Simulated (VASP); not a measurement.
Set up this calculation in VASP 6.6.1, as the native input.

| Property | Result |
| --- | --- |
| Task | single point |
| Functional | PBEsol |
| Potentials or basis | VASP PAW PBE potentials, release 64 (Cr_pv) |
| Cutoff | 520 eV |
| k mesh | 2 × 2 × 2 |
| Occupations | fermi-dirac, width 0.24 eV |
| Spin | no spin polarisation |
| Dipole correction | no |
| Further INCAR settings | LREAL = Auto; ALGO = Normal; EDIFF = 1e-06; NBANDS = 110 |

The structure of Cr lies in POSCAR:

```
Cr
1.0
    5.6506510000      0.0000000000      0.0000000000
    0.0000000000      5.6506510000      0.0000000000
    0.0000000000      0.0000000000      5.6506510000
Cr
16
Direct
   -0.0605416969      0.0296779964     -0.0385442315
    0.4079352981      0.0289524163     -0.0383495636
   -0.0152902736      0.5265941924     -0.0587012010
   -0.0635325027      0.0247051180      0.4844397575
    0.1844212286      0.2338845560      0.2190721034
    0.4650614593      0.5323811363      0.0113615228
    0.4467626827      0.0658331226      0.4171731717
    0.7361629660      0.2816489640      0.1969153643
   -0.0631962583      0.5174271071      0.4453646137
    0.1679806451      0.7620537881      0.1871819725
    0.2319909688      0.2754726845      0.7063256959
    0.4294372454      0.5678106823      0.4449929751
    0.6980434644      0.8172332710      0.1724933994
    0.7274560046      0.2959305043      0.6796915966
    0.1753426287      0.8256570792      0.7205718421
    0.7048568386      0.7947225904      0.7180588573
```

One way to write it, as run:

INCAR

```
SYSTEM = Cr
PREC = Accurate ; ENCUT = 520
EDIFF = 1E-6 ; ISMEAR = -1
SIGMA = 0.24 ; LREAL = Auto
LASPH = .True. ; NELM = 80
ALGO = Normal ; ISIF = 2
LWAVE = .False. ; LCHARG = .False.
GGA = PS ; NBANDS = 110
```

KPOINTS

```
regular mesh
0
Gamma
  2 2 2
  0 0 0
```

Potentials or basis: VASP PAW PBE potentials, release 64 (Cr_pv).

Run with:

```sh
$ cat potpaw_PBE.64/Cr_pv/POTCAR > POTCAR
$ mpirun -np 1 vasp_std > vasp.out
```

Results of the run:

- Pressure: 7.6 GPa
- Largest force: 4.167 eV/Å
- Band gap on the k mesh: zero (bands 96 and 97 overlap by 0.15 eV)

Caveat: the k points lie up to 0.56 Å⁻¹ apart; the atoms stand as in a frame of molecular dynamics; the PAW data sets were made with another functional, which shifts forces and pressure a little; the run has no spin polarisation.

It took 5.8 min on 1 thread of Intel(R) Xeon(R) Platinum 8559C (Emerald Rapids) (shared host), peak memory 0.31 GiB.
